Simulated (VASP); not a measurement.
Runs of VASP 6.6.1 on GaAs. The structure is that of space group Fm-3m (No. 225), or close to it. The cells are those of the table. 

```csv
task,level,cell,k mesh,cutoff (eV),smearing,grid for exact exchange (PRECFOCK),share of exact exchange,second try,screening parameter,gap on the mesh (eV),pressure (GPa)
single point,PBE,"a = 3.813 Å, angles 60.0°, 2 atoms",9 × 9 × 9,500,fermi-dirac 0.05 eV,-,-,-,-,none,0.2
relaxation of cell and atoms,B3LYP,"relaxed from a = 3.813 Å, angles 60.0°, 2 atoms",5 × 5 × 5,600,fermi-dirac 0.05 eV,Normal,0.2,-,-,none,0.0
single point,PBE,"a = 3.813 Å, angles 60.0°, 2 atoms",5 × 5 × 5,500,fermi-dirac 0.03 eV,-,-,-,-,none,0.6
single point,PBE,"a = 3.735 Å, angles 60.0°, 2 atoms",9 × 9 × 9,500,fermi-dirac 0.05 eV,-,-,-,-,none,5.2
single point,PBE,"a = 3.863 Å, angles 60.0°, 2 atoms",9 × 9 × 9,500,fermi-dirac 0.05 eV,-,-,-,-,none,-2.4
single point,PBE,"a = 3.838 Å, angles 60.0°, 2 atoms",9 × 9 × 9,500,fermi-dirac 0.05 eV,-,-,-,-,none,(b)
single point,PBEsol-based screened hybrid with 25 % exact exchange,"a = 3.813 Å, angles 60.0°, 2 atoms",5 × 5 × 5,460,fermi-dirac 0.05 eV,Normal,0.25,timeout,0.207 1/Å,none,-5.2
single point,PBE,"a = 3.887 Å, angles 60.0°, 2 atoms",9 × 9 × 9,500,fermi-dirac 0.05 eV,-,-,-,-,none,(a)
```

Alike in all rows: potentials or basis VASP PAW PBE potentials, release 64 (Ga_d, As); no spin polarisation.

**Question.** Estimate the missing entries.

**Answer.** (a) -3.5; (b) -1.2.

Caveats: some runs use coarse meshes; the PAW data sets were made with another functional, which shifts forces and pressure a little (at least some runs); the cell stands under pressure (at least some runs); the cell stands under tension (at least some runs).

A k mesh can miss the band edges, and the runs leave out spin-orbit coupling on As, Ga.

A gap of «none» marks levels without a gap at the run's occupations.

Time and hardware: 8 timed runs behind this (inputs of 2 atoms) took 6.7 s to 53 min of wall time each (median 15 s), on 1 to 8 MPI ranks of various AMD EPYC and Intel Xeon processors. Among them: PBE single point (6 runs), 6.7 to 18 s each on one MPI rank; B3LYP cell relaxation, 53 min on one MPI rank. Launch command of the longest: `mpirun -np 1 vasp_std > vasp.out`. Each time covers all that its run computed. The hosts were shared with other jobs.
